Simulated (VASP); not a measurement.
# TiAg (an interface model) in VASP: a series of runs

Runs on TiAg (an interface model). Level: PBE. Tasks: single point.

All numbers are computed with VASP 6.6.1; they aren't measurements. Logs are shortened: lines on timing, memory, paths and dates and some standing lists are left out, and cuts for length are marked.

### 1 The cell of the first run

The cell holds layers of an interface, 8 atoms: a = 2.936 Å, b = 2.936 Å, c = 29.084 Å, α = 90.00°, β = 90.00°, γ = 120.00°.

### 2 Single point, PBE

The input, INCAR:

```
PREC = Accurate
ENCUT = 400
EDIFF = 1E-6
ISMEAR = 1
SIGMA = 0.1
LREAL = F
LASPH = T
NELM = 120
ALGO = Normal
ISIF = 2
LWAVE = F
LCHARG = T
LDIPOL = T
IDIPOL = 3
DIPOL = 0.5 0.5 0.490
GGA = PE
LELF = T
LVHAR = T
LVACPOTAV = T
NBANDS = 56
GGA_COMPAT = F
NELMDL = -8
```

The input, KPOINTS:

```
regular mesh
0
Gamma
  10 10 1
```

The input, POSCAR:

```
TiAg
1.0
    2.9361876873      0.0000000000      0.0000000000
   -1.4680938437      2.5428131275      0.0000000000
    0.0000000000      0.0000000000     29.0839259367
Ti Ag
4 4
Direct
    0.3333333333      0.6666666667      0.2062995214
    0.6666666667      0.3333333333      0.2802271484
    0.3333333333      0.6666666667      0.3642229534
    0.6666666667      0.3333333333      0.4405093289
    0.6666666667      0.3333333333      0.5341352200
    0.3333333333      0.6666666667      0.6169522550
    0.0000000000      1.0000000000      0.6983827733
    0.6666666667      0.3333333333      0.7803589811
```

Potentials or basis: VASP PAW PBE potentials, release 64 (Ti_sv, Ag).

Started as:

```sh
cat potpaw_PBE.64/Ti_sv/POTCAR potpaw_PBE.64/Ag/POTCAR > POTCAR
mpirun -np 1 vasp_std > vasp.out
```

OUTCAR:

```text
PREC = Accurate
   ENCUT = 400
   EDIFF = 1E-6
   ISMEAR = 1
   LREAL = F
   LASPH = T
   NELM = 120
   ISIF = 2
   GGA = PE
   NELMDL = -8

 ion  position               nearest neighbor table
   1  0.333  0.667  0.206-   2 2.74   2 2.74   2 2.74
   2  0.667  0.333  0.280-   1 2.74   1 2.74   1 2.74
   3  0.333  0.667  0.364-   4 2.79   4 2.79   4 2.79
   4  0.667  0.333  0.441-   5 2.72   3 2.79   3 2.79   3 2.79
   5  0.667  0.333  0.534-   4 2.72   6 2.95   6 2.95   6 2.95
   6  0.333  0.667  0.617-   7 2.91   7 2.91   7 2.91   5 2.95   5 2.95   5 2.95
   7  0.000  0.000  0.698-   6 2.91   6 2.91   6 2.91   8 2.93   8 2.93   8 2.93
   8  0.667  0.333  0.780-   7 2.93   7 2.93   7 2.93

  LATTYP: Found a hexagonal cell.
 ALAT       =     2.9361876873
 C/A-ratio  =     9.9053361141

  Lattice vectors:

 A1 = (   2.9361876873,   0.0000000000,   0.0000000000)
 A2 = (  -1.4680938437,   2.5428131275,   0.0000000000)
 A3 = (   0.0000000000,   0.0000000000,  29.0839259367)

Analysis of symmetry for initial positions (statically):
=====================================================================
 Subroutine PRICEL returns:
 Original cell was already a primitive cell.

 Routine SETGRP: Setting up the symmetry group for a
 hexagonal supercell.

 Subroutine GETGRP returns: Found  6 space group operations
 (whereof  6 operations were pure point group operations)
 out of a pool of 24 trial point group operations.

The static configuration has the point symmetry C_3v.

Analysis of symmetry for dynamics (positions and initial velocities):
=====================================================================
 Subroutine PRICEL returns:
 Original cell was already a primitive cell.

 Routine SETGRP: Setting up the symmetry group for a
 hexagonal supercell.

 Subroutine GETGRP returns: Found  6 space group operations
 (whereof  6 operations were pure point group operations)
 out of a pool of 24 trial point group operations.

The dynamic configuration has the point symmetry C_3v.

 Subroutine INISYM returns: Found  6 space group operations
 (whereof  6 operations are pure point group operations),
 and found     1 'primitive' translations

----------------------------------------------------------------------------------------

                                     Primitive cell

  volume of cell :     217.1457

  direct lattice vectors                    reciprocal lattice vectors
     2.936187687  0.000000000  0.000000000     0.340577683  0.196632617  0.000000000
    -1.468093844  2.542813128  0.000000000     0.000000000  0.393265234  0.000000000
     0.000000000  0.000000000 29.083925937     0.000000000  0.000000000  0.034383254

  length of vectors
     2.936187687  2.936187687 29.083925937     0.393265234  0.393265234  0.034383254

  position of ions in fractional coordinates (direct lattice)
     0.333333333  0.666666667  0.206299521
     0.666666667  0.333333333  0.280227148
     0.333333333  0.666666667  0.364222953
     0.666666667  0.333333333  0.440509329
     0.666666667  0.333333333  0.534135220
     0.333333333  0.666666667  0.616952255
     0.000000000  0.000000000  0.698382773
     0.666666667  0.333333333  0.780358981

  ion indices of the primitive-cell ions
   primitive index   ion index
                 1           1
                 2           2
                 3           3
                 4           4
                 5           5
                 6           6
                 7           7
                 8           8

----------------------------------------------------------------------------------------

 KPOINTS: regular mesh

Automatic generation of k-mesh.
 Grid dimensions read from file:
 generate k-points for:   10   10    1

 Generating k-lattice:

  Cartesian coordinates                     Fractional coordinates (reciprocal lattice)
     0.034057768  0.019663262  0.000000000     0.100000000  0.000000000  0.000000000
     0.000000000  0.039326523  0.000000000     0.000000000  0.100000000  0.000000000
     0.000000000  0.000000000  0.034383254     0.000000000  0.000000000  1.000000000

  Length of vectors
     0.039326523  0.039326523  0.034383254

  Shift w.r.t. Gamma in fractional coordinates (k-lattice)
     0.000000000  0.000000000  0.000000000

 Subroutine IBZKPT returns following result:
 ===========================================

 Found     14 irreducible k-points:

 Following reciprocal coordinates:
            Coordinates               Weight
  0.000000  0.000000  0.000000      1.000000
  0.100000  0.000000  0.000000      6.000000
  0.200000  0.000000  0.000000      6.000000
  0.300000  0.000000  0.000000      6.000000
  0.400000  0.000000  0.000000      6.000000
  0.500000  0.000000  0.000000      3.000000
  0.100000  0.100000  0.000000      6.000000
  0.200000  0.100000  0.000000     12.000000
  0.300000  0.100000  0.000000     12.000000
  0.400000  0.100000  0.000000     12.000000
  0.200000  0.200000  0.000000      6.000000
  0.300000  0.200000  0.000000     12.000000
  0.400000  0.200000  0.000000      6.000000
  0.300000  0.300000  0.000000      6.000000
   k-points           NKPTS =     14   k-points in BZ     NKDIM =     14   number of bands    NBANDS=     56
   number of dos      NEDOS =    301   number of ions     NIONS =      8
   total plane-waves  NPLWV =  76800
   dimension x,y,z NGX =    20 NGY =   20 NGZ =  192
   dimension x,y,z NGXF=    40 NGYF=   40 NGZF=  384
   ions per type =               4   4
   NGX,Y,Z   is equivalent  to a cutoff of  11.32, 11.32, 10.97 a.u.
   NGXF,Y,Z  is equivalent  to a cutoff of  22.65, 22.65, 21.95 a.u.
 SYSTEM =  unknown system
   PREC   = accura    normal or accurate (medium, high low for compatibility)
   ISTART =      0    job   : 0-new  1-cont  2-samecut
   ICHARG =      2    charge: 1-file 2-atom 10-const
   ISPIN  =      1    spin polarized calculation?
   LNONCOLLINEAR =      F non collinear calculations
   LSORBIT =      F    spin-orbit coupling
   LASPH  =      T    aspherical Exc in radial PAW
   ENCUT  =  400.0 eV  29.40 Ry    5.42 a.u.   4.79  4.79 47.43*2*pi/ulx,y,z
   NELM   =    120;   NELMIN=  2; NELMDL= -8     # of ELM steps
   EDIFF  = 0.1E-05   stopping-criterion for ELM
   LREAL  =      F    real-space projection
   EDIFFG = 0.1E-04   stopping-criterion for IOM
   NSW    =      0    number of steps for IOM
   IBRION =     -1    ionic relax: 0-MD 1-quasi-New 2-CG
   NFREE  =      0    steps in history (QN), initial steepest desc. (CG)
   ISIF   =      2    stress and relaxation
   ISYM   =      2    0-nonsym 1-usesym 2-fastsym
   POTIM  = 0.5000    time-step for ionic-motion
   TEBEG  =    0.0;   TEEND  =   0.0 temperature during run
   PSTRESS=    0.0 pullay stress
   NELECT =      92.0000    total number of electrons
   NUPDOWN=      -1.0000    fix difference up-down
   EMIN   =  10.00;   EMAX   =-10.00  energy-range for DOS
   EFERMI =   0.00;   METHOD = LEGACY
   ISMEAR =     1;   SIGMA  =   0.10  broadening in eV -4-tet -1-fermi 0-gaus
   EFERMI_NEDOS =   21; number of points for ismear=-14 and -15
   IALGO  =     38    algorithm
   IMIX   =      4    mixing-type and parameters
     AMIX     =   0.40;   BMIX     =  1.00
     AMIX_MAG =   1.60;   BMIX_MAG =  1.00
  volume/ion in A,a.u.               =      27.14       183.17
  Fermi-wavevector in a.u.,A,eV,Ry     =   1.229571  2.323553 20.569904  1.511845
  Thomas-Fermi vector in A             =   2.364453
   LORBIT       =      0    0 simple, 1 ext, 2 COOP (PROOUT), +10 PAW based schemes
   GGA     = PE    functional components
   LHFCALC =     F    Hartree Fock is set to
   AEXX    =    0.0000 exact exchange contribution
   IVDW    =     0    specifies the selected vdW correction
   LEPSILON=     F    determine dielectric tensor
   LRPA    =     F    only Hartree local field effects (RPA)
 non-spin polarized calculation
 Methfessel and Paxton  Order N= 1 SIGMA  =   0.10
  energy-cutoff  :      400.00
  volume of cell :      217.15
 maximum number of plane-waves:      3972
 NGX is ok and might be reduce to    20
   NGX =  9   NGY =  9   NGZ = 95

 dipolmoment           0.000000      0.000000     -0.002804 electrons x Angstroem

 number of electron      91.9999982 magnetization

 dipolmoment           0.000000      0.000000      0.004031 electrons x Angstroem

 Free energy of the ion-electron system (eV)
  ---------------------------------------------------
  ext. energy  EPLUGINS =         0.00000000
  ---------------------------------------------------
  free energy    TOTEN  =       -40.47276612 eV

  energy without entropy =      -40.47027766  energy(sigma->0) =      -40.47193664

 E-fermi :   3.7894     XC(G=0):  -8.2583

 val. band max:        3.7837966004   @ k =   0.4000   0.2000   0.0000
 cond. band min:       3.7933925106   @ k =   0.4000   0.0000   0.0000
 fundamental gap:      0.0095959102
 Fermi energy:         3.7894289598

 k-point     1 :       0.0000    0.0000    0.0000
  band No.  band energies     occupation
      1     -53.2309      2.00000
      2     -53.0917      2.00000
      3     -53.0101      2.00000
      4     -52.8794      2.00000
      5     -29.7183      2.00000
      6     -29.5865      2.00000
[... 48 lines left out ...]
     55       4.7964     -0.00000
     56       4.7964     -0.00000

 k-point     2 :       0.1000    0.0000    0.0000
  band No.  band energies     occupation
      1     -53.2231      2.00000
      2     -53.0831      2.00000
      3     -53.0039      2.00000
      4     -52.8742      2.00000
      5     -29.7042      2.00000
      6     -29.5760      2.00000
[... 48 lines left out ...]
     55       4.7543     -0.00000
     56       4.8635     -0.00000

 k-point     3 :       0.2000    0.0000    0.0000
  band No.  band energies     occupation
      1     -53.2026      2.00000
      2     -53.0607      2.00000
      3     -52.9876      2.00000
      4     -52.8608      2.00000
      5     -29.6693      2.00000
      6     -29.5504      2.00000
[... 582 lines left out ...]
 k-point    13 :       0.4000    0.2000    0.0000
  band No.  band energies     occupation
      1     -53.1429      2.00000
      2     -52.9946      2.00000
      3     -52.9399      2.00000
      4     -52.8234      2.00000
      5     -29.6250      2.00000
      6     -29.6021      2.00000
[... 48 lines left out ...]
     55       6.4221      0.00000
     56       6.5383      0.00000

 k-point    14 :       0.3000    0.3000    0.0000
  band No.  band energies     occupation
      1     -53.1406      2.00000
      2     -52.9920      2.00000
      3     -52.9381      2.00000
      4     -52.8219      2.00000
      5     -29.5926      2.00000
      6     -29.5731      2.00000
[... 48 lines left out ...]
     55       6.5578      0.00000
     56       6.6867      0.00000

------------------------ aborting loop because EDIFF is reached ----------------------------------------

  FORCE on cell =-STRESS in cart. coord.  units (eV):
  Direction    XX          YY          ZZ          XY          YZ          ZX
  --------------------------------------------------------------------------------------
  -------------------------------------------------------------------------------------
  Total       -1.5842508     -1.5842508     -0.8435993      0.0000000      0.0000000      0.0000000
  in kB      -11.6891581    -11.6891581     -6.2243718      0.0000000      0.0000000      0.0000000
  external PRESSURE =      -9.8675627 kB  Pullay stress =       0.0000000 kB

 VOLUME and BASIS-vectors are now :
 -----------------------------------------------------------------------------
  energy-cutoff  :      400.00
  volume of cell :      217.15
      direct lattice vectors                 reciprocal lattice vectors
     2.936187687  0.000000000  0.000000000     0.340577683  0.196632617  0.000000000
    -1.468093844  2.542813128  0.000000000     0.000000000  0.393265234  0.000000000
     0.000000000  0.000000000 29.083925937     0.000000000  0.000000000  0.034383254

 POSITION                                       TOTAL-FORCE (eV/Angst)
 -----------------------------------------------------------------------------------
     -0.00000      1.69521      6.00000         0.000000      0.000000      0.016293
      1.46809      0.84760      8.15011         0.000000      0.000000      0.040780
     -0.00000      1.69521     10.59303         0.000000     -0.000000     -0.030644
      1.46809      0.84760     12.81174        -0.000000      0.000000     -0.019825
      1.46809      0.84760     15.53475        -0.000000     -0.000000     -0.031289
     -0.00000      1.69521     17.94339        -0.000000      0.000000      0.029367
      0.00000      0.00000     20.31171        -0.000000      0.000000      0.016328
      1.46809      0.84760     22.69590        -0.000000      0.000000     -0.021010
 -----------------------------------------------------------------------------------
    total drift:                                0.000000     -0.000000     -0.000184

  FREE ENERGIE OF THE ION-ELECTRON SYSTEM (eV)
  ---------------------------------------------------
  free  energy   TOTEN  =       -40.4727661236 eV

  energy  without entropy=      -40.4702776600  energy(sigma->0) =      -40.47193664

 vacuum level on the upper side and lower side of the slab         8.185         8.087
```

Run time: 16 min. Hardware: 1 thread of Intel Xeon 8259CL, shared host; peak memory 0.3 GiB.

What came out:

```yaml
Free_energy: -40.4728 eV
Largest_force: 0.041 eV/Å
Band_gap_on_the_k_mesh: zero (bands 46 and 47 overlap by 0.91 eV)
```

Forces in eV/Å, atoms in the order of the input:
```
Ti   0.000  0.000  0.016
Ti   0.000  0.000  0.041
Ti   0.000  0.000 -0.031
Ti   0.000  0.000 -0.020
Ag   0.000  0.000 -0.031
Ag   0.000  0.000  0.029
Ag   0.000  0.000  0.016
Ag   0.000  0.000 -0.021
```

### 3 Single point, PBE

The input, INCAR:

```
  PREC = Accurate
  ENCUT = 400
  EDIFF = 1E-6
  ISMEAR = 1
  SIGMA = 0.1
  LREAL = F
  LASPH = T
  NELM = 120
  ALGO = Normal
  ISIF = 2
  LWAVE = F
  LCHARG = F
  LDIPOL = T
  IDIPOL = 3
  DIPOL = 0.5 0.5 0.490
  GGA = PE
  NBANDS = 56
  GGA_COMPAT = F
  NELMDL = -8
```

The input, KPOINTS:

```
Automatic mesh
0
Gamma
  15 15 1
```

The input, POSCAR:

```
TiAg
1.0
    2.9361876873      0.0000000000      0.0000000000
   -1.4680938437      2.5428131275      0.0000000000
    0.0000000000      0.0000000000     29.0839259367
Ti Ag
4 4
Direct
    0.3333333333      0.6666666667      0.2062995214
    0.6666666667      0.3333333333      0.2804006527
    0.3333333333      0.6666666667      0.3639697022
    0.6666666667      0.3333333333      0.4402105496
    0.6666666667      0.3333333333      0.5331859634
    0.3333333333      0.6666666667      0.6168148711
    0.0000000000      1.0000000000      0.6989071908
    0.6666666667      0.3333333333      0.7810492869
```

Potentials or basis: VASP PAW PBE potentials, release 64 (Ti_sv, Ag).

Started as:

```sh
cat potpaw_PBE.64/Ti_sv/POTCAR potpaw_PBE.64/Ag/POTCAR > POTCAR
mpirun -np 1 vasp_std > vasp.out
```

Run time: 22 min. Hardware: 1 thread of Intel Xeon 8259CL, shared host; peak memory 0.37 GiB.

Results (log left out):

```
Free energy            : -40.5011 eV
Largest force          : 0.013 eV/Å
Band gap on the k mesh : zero (bands 46 and 47 overlap by 0.89 eV)
```

Forces on the atoms (eV/Å):
```
Ti   0.000  0.000 -0.002
Ti   0.000  0.000  0.012
Ti   0.000  0.000 -0.010
Ti   0.000  0.000 -0.010
Ag   0.000  0.000  0.013
Ag   0.000  0.000  0.002
Ag   0.000  0.000 -0.001
Ag   0.000  0.000 -0.003
```

Levels at points of the mesh, in eV from the Fermi level:
```tsv
k point	band 43	band 44	band 45	band 46	band 47	band 48	band 49	band 50
(0.00, 0.00, 0.00)	-2.83	-1.53	-0.26	-0.07	0.34	0.58	0.58	0.66
```

The gap in the log of VASP goes by the Fermi energy; the results here count the filled bands.